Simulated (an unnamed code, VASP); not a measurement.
# AlCu6: VASP beside the unnamed code

Contents of INCAR:

```
ALGO = Normal ; EDIFF = 1E-7
EDIFFG = -0.08 ; ENCUT = 600
GGA = PE ; GGA_COMPAT = F
IBRION = 2 ; ISIF = 3
ISMEAR = 0 ; LASPH = T
LCHARG = F ; LREAL = F
LWAVE = F ; NELM = 120
NELMIN = 4 ; NSW = 36
PREC = Accurate ; SIGMA = 0.2
```

Contents of KPOINTS:

```
k-points
0
Gamma
  4 4 4
```

Contents of POSCAR:

```
AlCu6
1.0
    4.5614079600      0.0000000000      0.0000000000
    0.0000000000      4.5614079600      0.0000000000
    0.0000000000      0.0000000000      4.5614079600
Al Cu
1 6
Direct
    0.5000000000      0.5000000000      0.5000000000
    0.0000000000      0.5000000000      0.5000000000
    0.5000000000      0.0000000000      0.5000000000
    0.5000000000      0.5000000000      0.0000000000
    0.5000000000      0.0000000000      0.0000000000
    0.0000000000      0.5000000000      0.0000000000
    0.0000000000      0.0000000000      0.5000000000
```

Input for the unnamed code:

```yaml
crystal:
  lattice:
    - [4.56140796, 0.0, 0.0]
    - [0.0, 4.56140796, 0.0]
    - [0.0, 0.0, 4.56140796]
  atoms:
    - { symbol: Al, position: [0.5, 0.5, 0.5] }
    - { symbol: Cu, position: [0.0, 0.5, 0.5] }
    - { symbol: Cu, position: [0.5, 0.0, 0.5] }
    - { symbol: Cu, position: [0.5, 0.5, 0.0] }
    - { symbol: Cu, position: [0.5, 0.0, 0.0] }
    - { symbol: Cu, position: [0.0, 0.5, 0.0] }
    - { symbol: Cu, position: [0.0, 0.0, 0.5] }
basis:
  ecutwfc: 420
kpoints:
  mp_grid: { grid: [4, 4, 4] }
hamiltonian:
  xc: pbe
scf:
  occupations: { method: gaussian, width: 0.2 }
  lower_state_search: "off"
output:
  forces: true
  stress: true
  eigenvalues: true
relax:
  adjacent_minimum: "off"
  f_tol: 0.08
  max_steps: 16
  cell: { stress_tol: 0.8 }
```

Alike in both runs: task relaxation of cell and atoms; functional PBE; k mesh 4 × 4 × 4; occupations gaussian, width 0.2 eV; no spin polarisation.

|  | VASP | unnamed code |
| --- | --- | --- |
| version | VASP 6.6.1 | unnamed code |
| potentials or method | VASP PAW PBE potentials, release 64 (Al, Cu), cutoff 600 eV | scalar-relativistic, plane waves, PAW |
| valence electrons in the cell | 69 | 117 |

The unnamed code gave:

- gap on the k mesh at the Fermi level, each at its own relaxed structure (eV): none
- relaxed volume (Å³/atom): 15.55
- relaxed length of the cell vector where the two differ most in proportion (Å): 4.774

**Question.** What did VASP give for the same quantities?

**Answer.** gap on the k mesh at the Fermi level, each at its own relaxed structure (eV): none; relaxed volume (Å³/atom): 15.60; relaxed length of the cell vector where the two differ most in proportion (Å): 4.779.

A gap of «none» marks a metal or a gap that the smearing closes. VASP's potentials hold 69 valence electrons a cell and the unnamed code's 117, so a difference there can come from the potentials and not from the codes.

Noted on VASP's run: the volume moved by over 15 %.

How long it took:

- unnamed code: 14 s of wall time on 1 thread of an Intel Xeon 6975P-C (Granite Rapids), started by `dft run input.yaml --threads 1 --pin off --max-ram 2560MiB --backend cpu --events-out ev --progress --plain --runs-dir out`.

Each time is that of a single run on a shared host, so it is rough. The unnamed code's time covers its whole relaxation, of 5 steps. The unnamed code was a development build. These times show the scale of the cost.
